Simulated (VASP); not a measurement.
# Si5PdW2 (I4/mmm) in VASP: single point with PBE

Aim: the single point of Si5PdW2 with PBE.

Program: VASP 6.6.1. These are calculated values, not measurements. Logs are shortened: lines on timing, memory, paths and dates and some standing lists are left out, and cuts for length are marked.

### 1 The cell of the first run

Symmetry: I4/mmm, No. 139, tetragonal system. Conventional cell: a = 4.961 Å, b = 4.961 Å, c = 10.703 Å, α = 90.00°, β = 90.00°, γ = 90.00°. Si (site symmetry mmm) has 4 Si at 2.48 to 2.68 Å and 2 Pd at 2.48 Å within 3.3 Å. Within 3.3 Å of Si (site symmetry -4m2) lie 4 W at 2.48 Å and 2 Si at 2.68 Å. Si (site symmetry 4/mmm) has 4 Si at 2.48 Å and 2 W at 2.53 Å within 3.3 Å. Pd (site symmetry 4/mmm) has 4 Si at 2.48 Å and 2 W at 2.83 Å within 3.3 Å. W (site symmetry 4mm) has 5 Si at 2.48 to 2.53 Å and 1 Pd at 2.83 Å within 3.3 Å.

The cell was generated, and may not be a known phase.

### 2 Single point, PBE

The input, INCAR:

```
  ALGO = Normal
  EDIFF = 1E-6
  ENCUT = 500
  GGA = PE
  GGA_COMPAT = False
  ISIF = 2
  ISMEAR = 0
  LASPH = True
  LCHARG = True
  LELF = True
  LREAL = False
  LVHAR = True
  LWAVE = False
  NBANDS = 39
  NELM = 120
  PREC = Accurate
  SIGMA = 0.2
```

The input, KPOINTS:

```
k-points
0
Gamma
  4 4 4
```

The input, POSCAR:

```
Si5PdW2
1.0
   -2.4803993057      2.4803993057      5.3513918540
    2.4803993057     -2.4803993057      5.3513918540
    2.4803993057      2.4803993057     -5.3513918540
Si Pd W
5 1 2
Direct
    0.5000000000      0.0000000000      0.5000000000
    0.0000000000      0.5000000000      0.5000000000
    0.7500000000      0.2500000000      0.5000000000
    0.2500000000      0.7500000000      0.5000000000
    0.5000000000      0.5000000000      0.0000000000
    0.0000000000      0.0000000000      0.0000000000
    0.2639992248      0.2639992248      0.0000000000
    0.7360007752      0.7360007752      0.0000000000
```

Potentials or basis: VASP PAW PBE potentials, release 64 (Si, Pd, W_sv).

Launch:

```console
$ cat potpaw_PBE.64/Si/POTCAR potpaw_PBE.64/Pd/POTCAR potpaw_PBE.64/W_sv/POTCAR > POTCAR
$ mpirun -np 1 vasp_std > vasp.out
```

OUTCAR:

```text
EDIFF = 1E-6
   ENCUT = 500
   GGA = PE
   ISIF = 2
   ISMEAR = 0
   LASPH = True
   LREAL = False
   NELM = 120
   PREC = Accurate

 ion  position               nearest neighbor table
   1  0.500  0.000  0.500-   5 2.48   6 2.48   5 2.48   6 2.48   3 2.68   4 2.68
   2  0.000  0.500  0.500-   5 2.48   6 2.48   6 2.48   5 2.48   3 2.68   4 2.68
   3  0.750  0.250  0.500-   7 2.48   8 2.48   7 2.48   8 2.48   2 2.68   1 2.68
   4  0.250  0.750  0.500-   7 2.48   8 2.48   7 2.48   8 2.48   2 2.68   1 2.68
   5  0.500  0.500  0.000-   1 2.48   2 2.48   1 2.48   2 2.48   7 2.53   8 2.53
   6  0.000  0.000  0.000-   1 2.48   2 2.48   2 2.48   1 2.48   7 2.83   8 2.83
   7  0.264  0.264  0.000-   3 2.48   4 2.48   4 2.48   3 2.48   5 2.53   6 2.83
   8  0.736  0.736  0.000-   4 2.48   3 2.48   3 2.48   4 2.48   5 2.53   6 2.83

  LATTYP: Found a body centered tetragonal cell.
 ALAT       =     4.9607986114
 C/A-ratio  =     2.1574719206

  Lattice vectors:

 A1 = (  -2.4803993057,   2.4803993057,   5.3513918540)
 A2 = (   2.4803993057,  -2.4803993057,   5.3513918540)
 A3 = (   2.4803993057,   2.4803993057,  -5.3513918540)

Analysis of symmetry for initial positions (statically):
=====================================================================
 Subroutine PRICEL returns:
 Original cell was already a primitive cell.

 Routine SETGRP: Setting up the symmetry group for a
 body centered tetragonal supercell.

 Subroutine GETGRP returns: Found 16 space group operations
 (whereof 16 operations were pure point group operations)
 out of a pool of 16 trial point group operations.

The static configuration has the point symmetry D_4h.

Analysis of symmetry for dynamics (positions and initial velocities):
=====================================================================
 Subroutine PRICEL returns:
 Original cell was already a primitive cell.

 Routine SETGRP: Setting up the symmetry group for a
 body centered tetragonal supercell.

 Subroutine GETGRP returns: Found 16 space group operations
 (whereof 16 operations were pure point group operations)
 out of a pool of 16 trial point group operations.

The dynamic configuration has the point symmetry D_4h.

 Subroutine INISYM returns: Found 16 space group operations
 (whereof 16 operations are pure point group operations),
 and found     1 'primitive' translations

----------------------------------------------------------------------------------------

                                     Primitive cell

  volume of cell :     131.6952

  direct lattice vectors                    reciprocal lattice vectors
    -2.480399306  2.480399306  5.351391854     0.000000000  0.201580447  0.093433636
     2.480399306 -2.480399306  5.351391854     0.201580447  0.000000000  0.093433636
     2.480399306  2.480399306 -5.351391854     0.201580447  0.201580447  0.000000000

  length of vectors
     6.398605802  6.398605802  6.398605802     0.222181279  0.222181279  0.285077802

  position of ions in fractional coordinates (direct lattice)
     0.500000000  0.000000000  0.500000000
     0.000000000  0.500000000  0.500000000
     0.750000000  0.250000000  0.500000000
     0.250000000  0.750000000  0.500000000
     0.500000000  0.500000000  0.000000000
     0.000000000  0.000000000  0.000000000
     0.263999225  0.263999225  0.000000000
     0.736000775  0.736000775  0.000000000

  ion indices of the primitive-cell ions
   primitive index   ion index
                 1           1
                 2           2
                 3           3
                 4           4
                 5           5
                 6           6
                 7           7
                 8           8

----------------------------------------------------------------------------------------

 KPOINTS: k-points

Automatic generation of k-mesh.
 Grid dimensions read from file:
 generate k-points for:    4    4    4

 Generating k-lattice:

  Cartesian coordinates                     Fractional coordinates (reciprocal lattice)
     0.000000000  0.050395112  0.023358409     0.250000000  0.000000000  0.000000000
     0.050395112  0.000000000  0.023358409     0.000000000  0.250000000  0.000000000
     0.050395112  0.050395112  0.000000000     0.000000000  0.000000000  0.250000000

  Length of vectors
     0.055545320  0.055545320  0.071269450

  Shift w.r.t. Gamma in fractional coordinates (k-lattice)
     0.000000000  0.000000000  0.000000000

 Subroutine IBZKPT returns following result:
 ===========================================

 Found     13 irreducible k-points:

 Following reciprocal coordinates:
            Coordinates               Weight
  0.000000  0.000000  0.000000      1.000000
  0.250000 -0.000000  0.000000      8.000000
  0.500000 -0.000000  0.000000      4.000000
  0.250000  0.250000  0.000000      8.000000
  0.500000  0.250000  0.000000     16.000000
 -0.250000  0.250000  0.000000      4.000000
  0.500000  0.500000  0.000000      2.000000
  0.250000  0.250000  0.250000      2.000000
 -0.250000  0.250000  0.250000      4.000000
  0.500000  0.500000  0.250000      4.000000
 -0.250000  0.500000  0.250000      8.000000
 -0.250000 -0.250000  0.250000      2.000000
  0.500000  0.500000  0.500000      1.000000
   k-points           NKPTS =     13   k-points in BZ     NKDIM =     13   number of bands    NBANDS=     39
   number of dos      NEDOS =    301   number of ions     NIONS =      8
   total plane-waves  NPLWV = 110592
   dimension x,y,z NGX =    48 NGY =   48 NGZ =   48
   dimension x,y,z NGXF=    96 NGYF=   96 NGZF=   96
   ions per type =               5   1   2
   NGX,Y,Z   is equivalent  to a cutoff of  12.47, 12.47, 12.47 a.u.
   NGXF,Y,Z  is equivalent  to a cutoff of  24.94, 24.94, 24.94 a.u.
 SYSTEM =  unknown system
   PREC   = accura    normal or accurate (medium, high low for compatibility)
   ISTART =      0    job   : 0-new  1-cont  2-samecut
   ICHARG =      2    charge: 1-file 2-atom 10-const
   ISPIN  =      1    spin polarized calculation?
   LNONCOLLINEAR =      F non collinear calculations
   LSORBIT =      F    spin-orbit coupling
   LASPH  =      T    aspherical Exc in radial PAW
   ENCUT  =  500.0 eV  36.75 Ry    6.06 a.u.  11.67 11.67 11.67*2*pi/ulx,y,z
   NELM   =    120;   NELMIN=  2; NELMDL= -5     # of ELM steps
   EDIFF  = 0.1E-05   stopping-criterion for ELM
   LREAL  =      F    real-space projection
   EDIFFG = 0.1E-04   stopping-criterion for IOM
   NSW    =      0    number of steps for IOM
   IBRION =     -1    ionic relax: 0-MD 1-quasi-New 2-CG
   NFREE  =      0    steps in history (QN), initial steepest desc. (CG)
   ISIF   =      2    stress and relaxation
   ISYM   =      2    0-nonsym 1-usesym 2-fastsym
   POTIM  = 0.5000    time-step for ionic-motion
   TEBEG  =    0.0;   TEEND  =   0.0 temperature during run
   PSTRESS=    0.0 pullay stress
   NELECT =      58.0000    total number of electrons
   NUPDOWN=      -1.0000    fix difference up-down
   EMIN   =  10.00;   EMAX   =-10.00  energy-range for DOS
   EFERMI =   0.00;   METHOD = LEGACY
   ISMEAR =     0;   SIGMA  =   0.20  broadening in eV -4-tet -1-fermi 0-gaus
   EFERMI_NEDOS =   21; number of points for ismear=-14 and -15
   IALGO  =     38    algorithm
   IMIX   =      4    mixing-type and parameters
     AMIX     =   0.40;   BMIX     =  1.00
     AMIX_MAG =   1.60;   BMIX_MAG =  1.00
  volume/ion in A,a.u.               =      16.46       111.09
  Fermi-wavevector in a.u.,A,eV,Ry     =   1.245549  2.353746 21.107977  1.551393
  Thomas-Fermi vector in A             =   2.379766
   LORBIT       =      0    0 simple, 1 ext, 2 COOP (PROOUT), +10 PAW based schemes
   GGA     = PE    functional components
   LHFCALC =     F    Hartree Fock is set to
   AEXX    =    0.0000 exact exchange contribution
   IVDW    =     0    specifies the selected vdW correction
   LEPSILON=     F    determine dielectric tensor
   LRPA    =     F    only Hartree local field effects (RPA)
 non-spin polarized calculation
 Gauss-broadening in eV      SIGMA  =   0.20
  energy-cutoff  :      500.00
  volume of cell :      131.70
 maximum number of plane-waves:      3357
 NGX is ok and might be reduce to    48

 number of electron      57.9999998 magnetization

 Free energy of the ion-electron system (eV)
  ---------------------------------------------------
  ext. energy  EPLUGINS =         0.00000000
  ---------------------------------------------------
  free energy    TOTEN  =       -54.22607327 eV

  energy without entropy =      -54.11749891  energy(sigma->0) =      -54.17178609

 E-fermi :   8.9231     XC(G=0): -11.4929

 val. band max:        8.9229965684   @ k =   0.5000   0.5000   0.2500
 cond. band min:       8.9435336363   @ k =  -0.2500   0.5000   0.2500
 fundamental gap:      0.0205370679
 Fermi energy:         8.9231177718

 k-point     1 :       0.0000    0.0000    0.0000
  band No.  band energies     occupation
      1     -65.3493      2.00000
      2     -65.3455      2.00000
      3     -29.6726      2.00000
      4     -29.6726      2.00000
      5     -29.6038      2.00000
      6     -29.6038      2.00000
[... 31 lines left out ...]
     38      11.4069      0.00000
     39      11.6327      0.00000

 k-point     2 :       0.2500   -0.0000    0.0000
  band No.  band energies     occupation
      1     -65.3487      2.00000
      2     -65.3460      2.00000
      3     -29.6640      2.00000
      4     -29.6625      2.00000
      5     -29.6155      2.00000
      6     -29.6139      2.00000
[... 451 lines left out ...]
     38      11.1600      0.00000
     39      11.4589      0.00000

 k-point    13 :       0.5000    0.5000    0.5000
  band No.  band energies     occupation
      1     -65.3492      2.00000
      2     -65.3455      2.00000
      3     -29.6725      2.00000
      4     -29.6725      2.00000
      5     -29.6038      2.00000
      6     -29.6038      2.00000
[... 31 lines left out ...]
     38      10.7416      0.00000
     39      11.7114      0.00000

------------------------ aborting loop because EDIFF is reached ----------------------------------------

  FORCE on cell =-STRESS in cart. coord.  units (eV):
  Direction    XX          YY          ZZ          XY          YZ          ZX
  --------------------------------------------------------------------------------------
  -------------------------------------------------------------------------------------
  Total        0.0630262      0.0630262      0.2561275      0.0000000      0.0000000     -0.0000000
  in kB        0.7667635      0.7667635      3.1159960      0.0000000      0.0000000     -0.0000000
  external PRESSURE =       1.5498410 kB  Pullay stress =       0.0000000 kB

 VOLUME and BASIS-vectors are now :
 -----------------------------------------------------------------------------
  energy-cutoff  :      500.00
  volume of cell :      131.70
      direct lattice vectors                 reciprocal lattice vectors
    -2.480399306  2.480399306  5.351391854     0.000000000  0.201580447  0.093433636
     2.480399306 -2.480399306  5.351391854     0.201580447  0.000000000  0.093433636
     2.480399306  2.480399306 -5.351391854     0.201580447  0.201580447  0.000000000

 POSITION                                       TOTAL-FORCE (eV/Angst)
 -----------------------------------------------------------------------------------
      0.00000      2.48040      0.00000        -0.000000     -0.000000      0.000000
      2.48040      0.00000      0.00000        -0.000000     -0.000000      0.000000
      0.00000      2.48040      2.67570        -0.000000     -0.000000      0.000000
      2.48040      0.00000      2.67570        -0.000000     -0.000000      0.000000
      0.00000      0.00000      5.35139        -0.000000     -0.000000      0.000000
      0.00000      0.00000      0.00000        -0.000000     -0.000000      0.000000
      0.00000      0.00000      2.82553        -0.000000     -0.000000      0.003371
      0.00000      0.00000      7.87726         0.000000      0.000000     -0.003371
 -----------------------------------------------------------------------------------
    total drift:                               -0.000000     -0.000000      0.000000

  FREE ENERGIE OF THE ION-ELECTRON SYSTEM (eV)
  ---------------------------------------------------
  free  energy   TOTEN  =       -54.2260732671 eV

  energy  without entropy=      -54.1174989083  energy(sigma->0) =      -54.17178609
```

Wall time 2.9 min (1 thread of Intel Xeon 8481C, shared host); peak memory 0.35 GiB.

What came out:

| Quantity | Value |
| --- | --- |
| Free energy | -54.2261 eV |
| Pressure | 0.2 GPa |
| Largest force | 0.003 eV/Å |
| Band gap on the k mesh | zero (bands 29 and 30 overlap by 0.40 eV) |

Forces on the atoms (eV/Å):
```
Si   0.000  0.000  0.000
Si   0.000  0.000  0.000
Si   0.000  0.000  0.000
Si   0.000  0.000  0.000
Si   0.000  0.000  0.000
Pd   0.000  0.000  0.000
W    0.000  0.000  0.003
W    0.000  0.000 -0.003
```

Caveat: spin-orbit coupling is left out, which moves the levels of the heavy elements.

The gap in the log of VASP goes by the Fermi energy; the results here count the filled bands.